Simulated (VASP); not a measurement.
Write the native input for VASP 6.6.1 that does the following.

```
Task                   : relaxation of shape and atoms at fixed volume
Functional             : revPBE
Potentials or basis    : VASP PAW PBE potentials, release 64 (Pb_d, O)
Cutoff                 : 600 eV
k mesh                 : 6 × 6 × 6
Occupations            : gaussian, width 0.05 eV
Spin                   : no spin polarisation
Dipole correction      : no
Further INCAR settings : ALGO = Normal; EDIFF = 1e-07; IBRION = 2; EDIFFG = -0.01; NSW = 60; ISIF = 4
```

The structure of PbO lies in POSCAR:

```
PbO
1.0
    4.0771802530      0.0000000000      0.0000000000
    0.0000000000      4.0771802530      0.0000000000
    0.0000000000      0.0000000000      6.5181404660
Pb O
2 2
Direct
    0.5000000000      0.0000000000      0.1807863940
    0.0000000000      0.5000000000      0.8192136060
    0.0000000000      0.0000000000      0.0000000000
    0.5000000000      0.5000000000      0.0000000000
```

The input as run:

INCAR

```
SYSTEM = PbO
ALGO     = Normal         ! electronic algorithm
EDIFF    = 1E-7           ! SCF threshold, eV
EDIFFG   = -0.01          ! ionic threshold
ENCUT    = 600            ! plane-wave cutoff, eV
GGA      = RE             ! functional
GGA_COMPAT= .False.      
IBRION   = 2              ! ionic algorithm
ISIF     = 4              ! what is computed and relaxed
ISMEAR   = 0              ! smearing method
LASPH    = .True.         ! aspherical terms in the spheres
LCHARG   = .False.        ! write CHGCAR
LREAL    = .False.        ! projectors in reciprocal space
LWAVE    = .False.        ! write WAVECAR
NELM     = 120            ! most SCF steps
NELMIN   = 4            
NSW      = 60             ! ionic steps
PREC     = Accurate       ! precision mode
SIGMA    = 0.05           ! smearing width, eV
```

KPOINTS

```
k-points
0
Gamma
  6 6 6
  0 0 0
```

Potentials or basis: VASP PAW PBE potentials, release 64 (Pb_d, O).

The run is started by

```console
$ cat potpaw_PBE.64/Pb_d/POTCAR potpaw_PBE.64/O/POTCAR > POTCAR
$ mpirun -np 1 vasp_std > vasp.out
```

It gave:

```
Energy gained by relaxing    : 1.8 meV/atom
Ionic steps                  : 5
Pressure after relaxing      : 0.1 GPa
Largest force after relaxing : 0.006 eV/Å
Band gap on the k mesh       : 1.81 eV
```

Caveat: the PAW data sets were made with another functional, which shifts forces and pressure a little; spin-orbit coupling is left out, which moves the levels of the heavy elements.

Wall time 9.6 min on 1 thread of Oxide Virtual Turin-like Processor (shared host), peak memory 0.29 GiB.
